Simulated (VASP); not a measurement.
Here is a VASP 6.6.1 calculation.

The input INCAR:

```
  ALGO = Normal
  EDIFF = 1E-6
  ENCUT = 520
  GGA = PS
  ISIF = 2
  ISMEAR = 0
  LASPH = T
  LCHARG = T
  LELF = T
  LREAL = F
  LVHAR = T
  LWAVE = F
  NBANDS = 16
  NELM = 60
  PREC = Accurate
  SIGMA = 0.1
```

Contents of KPOINTS:

```
k-points
0
Gamma
  10 10 10
```

POSCAR

```
HgTe
1.0
   -0.0015150450      3.3988584000      3.3505059000
    3.3863512200      0.0109921350      3.3379987200
    3.3973433550      3.3973433550      0.0000000000
Hg Te
1 1
Direct
   -0.0184643672     -0.0122444603      0.0153544137
    0.7684643672      0.7622444603      0.7346455863
```

Potentials or basis: VASP PAW PBE potentials, release 64 (Hg, Te).

The run is started by

```bash
$ cat potpaw_PBE.64/Hg/POTCAR potpaw_PBE.64/Te/POTCAR > POTCAR
$ mpirun -np 1 vasp_std > vasp.out
```

Problem. What does it give for the largest force?

Solution. 0.389 eV/Å.

Problem. Predict the pressure.

Solution. -3.0 GPa.

Stress tensor (GPa, compression positive):
```
-3.02  0.59  0.04
 0.59 -3.02 -0.04
 0.04 -0.04 -2.98
```

Caveat: the cell differs from its parent crystal (strained and its atoms moved); the PAW data sets were made with another functional, which shifts forces and pressure a little.

Time and hardware: the PBEsol single point behind this (2 atoms in its input) took 96 s on one MPI rank of Intel Xeon Platinum 8559C (Emerald Rapids). The host was shared, so the time is rough.
